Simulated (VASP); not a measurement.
Li4Br3Cl:

```
Br Cl Li
1.0
    10.65015    0.00000    0.00000
     0.00000   10.65015    0.00000
     0.00000    0.00000   10.65015
Br Cl Li
24 8 32
Direct
  0.25137 0.99800 0.00007
  0.24981 0.99860 0.50150
  0.25074 0.50145 0.99724
  0.24758 0.50257 0.50429
  0.74914 0.99767 0.00064
  0.75437 0.99806 0.49928
  0.75164 0.49872 0.99828
  0.75059 0.50038 0.49866
  0.00188 0.25076 0.00196
  0.99877 0.25361 0.49804
  0.99830 0.74997 0.00233
  0.99887 0.74842 0.49856
  0.99897 0.99943 0.74873
  0.50117 0.00119 0.24949
  0.49778 0.00117 0.75049
  0.49915 0.50498 0.24814
  0.49908 0.49790 0.74950
  0.24995 0.24840 0.24970
  0.24986 0.74925 0.25045
  0.24848 0.74844 0.75223
  0.74897 0.24897 0.25114
  0.74836 0.24993 0.75242
  0.75038 0.74996 0.25097
  0.75258 0.75329 0.75160
  0.50222 0.24855 0.99961
  0.49997 0.24861 0.50239
  0.49943 0.75081 0.99902
  0.49976 0.75003 0.50129
  0.00221 0.99977 0.25188
  0.99996 0.49996 0.25159
  0.00020 0.50209 0.75094
  0.25161 0.24641 0.74987
  0.00121 0.00002 0.00126
  0.99776 0.00260 0.50088
  0.00129 0.49794 0.00041
  0.00309 0.50179 0.50003
  0.49913 0.00116 0.99933
  0.50256 0.99970 0.49913
  0.49759 0.50228 0.00099
  0.50153 0.50154 0.49767
  0.25220 0.25236 0.00008
  0.24925 0.24767 0.49935
  0.24823 0.75161 0.00085
  0.25189 0.74936 0.50173
  0.75235 0.24906 0.00331
  0.74945 0.25086 0.50193
  0.75042 0.75076 0.00263
  0.74907 0.74995 0.50062
  0.25000 0.99748 0.24854
  0.24579 0.99996 0.74997
  0.25078 0.49897 0.24861
  0.24792 0.49778 0.75036
  0.75042 0.00402 0.25000
  0.74846 0.00153 0.74909
  0.75045 0.50252 0.25073
  0.74949 0.50450 0.74727
  0.00119 0.24928 0.25250
  0.00084 0.24593 0.75188
  0.00230 0.74785 0.25062
  0.00045 0.74920 0.74901
  0.49847 0.24899 0.25292
  0.49968 0.25131 0.75011
  0.49708 0.74900 0.24799
  0.50260 0.74879 0.75213
```

| Item | Value |
| --- | --- |
| Program | VASP 6.6.1 |
| Task | relaxation of volume and atoms at fixed shape |
| Functional | PBEsol |
| Potentials or basis | VASP PAW PBE potentials, release 64 (Br, Cl, Li_sv) |
| Cutoff | 600 eV |
| k mesh | 1 × 1 × 1, shifted |
| Occupations | fermi-dirac, width 0.05 eV |
| Spin | no spin polarisation |

At the start: pressure 0.1 GPa; volume 18.87 Å³/atom.

Task: How do energy, volume and symmetry change on relaxing?

Result: Over 11 steps the energy falls by 4.3 meV/atom and the volume is 18.94 Å³/atom (+0.3 %); space group Pm (No. 6, to 0.1 Å) before and after.

Step by step:
```tsv
step	energy change (eV)	largest force (eV/Å)	pressure (GPa)	volume (Å³)
1	0.0000	0.2474	0.12	1208.00
2	-0.0493	0.2226	0.05	1210.56
3	-0.1520	0.1613	-0.17	1218.26
4	-0.1635	0.1914	-0.54	1233.75
5	-0.1894	0.1091	-0.38	1226.79
6	-0.2347	0.1036	-0.02	1211.83
7	-0.2400	0.1135	0.16	1204.31
8	-0.2627	0.0642	0.10	1206.60
9	-0.2739	0.0339	0.04	1209.35
10	-0.2742	0.0355	0.03	1209.79
11	-0.2771	0.0240	-0.02	1211.93
```

Final structure:
```
CELL_PARAMETERS angstrom
10.66167 0.00000 0.00000
0.00000 10.66167 0.00000
0.00000 0.00000 10.66167
ATOMIC_POSITIONS crystal
Br 0.25140 0.00103 0.00018
Br 0.25133 0.00093 0.50034
Br 0.25015 0.49877 0.99904
Br 0.25037 0.49853 0.50127
Br 0.74890 0.00042 0.00144
Br 0.74884 0.00057 0.49923
Br 0.75008 0.50028 0.00032
Br 0.75044 0.50049 0.50024
Br 0.00129 0.25124 0.00056
Br 0.00156 0.25120 0.50094
Br 0.00022 0.74881 0.00145
Br 0.00046 0.74925 0.49945
Br 0.00073 0.00060 0.75054
Br 0.49986 0.99996 0.24988
Br 0.49870 0.00141 0.75035
Br 0.50051 0.49998 0.24996
Br 0.49856 0.49862 0.75025
Br 0.25013 0.24951 0.25058
Br 0.25011 0.74961 0.25044
Br 0.25126 0.74874 0.75029
Br 0.75056 0.25063 0.25066
Br 0.74875 0.25181 0.75084
Br 0.75022 0.75046 0.25047
Br 0.74883 0.74930 0.75061
Cl 0.49873 0.24969 0.99824
Cl 0.49881 0.24970 0.50192
Cl 0.50015 0.74990 0.00030
Cl 0.50004 0.75003 0.50048
Cl 0.99992 0.00047 0.25044
Cl 0.00014 0.50030 0.25026
Cl 0.00152 0.49867 0.75030
Cl 0.25148 0.25134 0.75031
Li 0.00024 0.99997 0.00913
Li 0.00060 0.00050 0.49164
Li 0.00001 0.49967 0.00166
Li 0.00024 0.50031 0.49840
Li 0.50025 0.00160 0.00144
Li 0.49989 0.99980 0.49871
Li 0.50027 0.50119 0.99968
Li 0.50011 0.50140 0.49998
Li 0.26291 0.24985 0.99240
Li 0.26155 0.24957 0.50819
Li 0.26089 0.74997 0.99907
Li 0.26248 0.74971 0.50234
Li 0.73897 0.25030 0.99961
Li 0.73761 0.25034 0.50247
Li 0.73834 0.75003 0.00068
Li 0.73784 0.75025 0.50074
Li 0.24006 0.00098 0.25029
Li 0.24670 0.00765 0.75012
Li 0.23835 0.49790 0.25017
Li 0.23950 0.49140 0.75005
Li 0.76029 0.00077 0.25027
Li 0.75233 0.00242 0.75025
Li 0.76203 0.50062 0.24986
Li 0.75978 0.49922 0.75020
Li 0.00171 0.25116 0.25066
Li 0.00769 0.25689 0.75091
Li 0.00002 0.74664 0.25058
Li 0.00160 0.74067 0.75044
Li 0.49875 0.25011 0.25193
Li 0.49234 0.25124 0.75062
Li 0.50000 0.75029 0.24885
Li 0.49871 0.74853 0.75130
```

Caveat: the cutoff is under 1.25 times the usual one of these potentials, so pressure, stress and relaxed cells hold a basis-set (Pulay) error; the PAW data sets were made with another functional, which shifts forces and pressure a little.

Time and hardware: the PBEsol cell relaxation behind this (64 atoms in its input) needed 26 min (wall time) on one NVIDIA H100 GPU, with one MPI rank of AMD EPYC 7R13 (Zen 3). Command: `mpirun -np 1 vasp_std > vasp.out`. The host and GPU were shared with other jobs, which can slow a run.
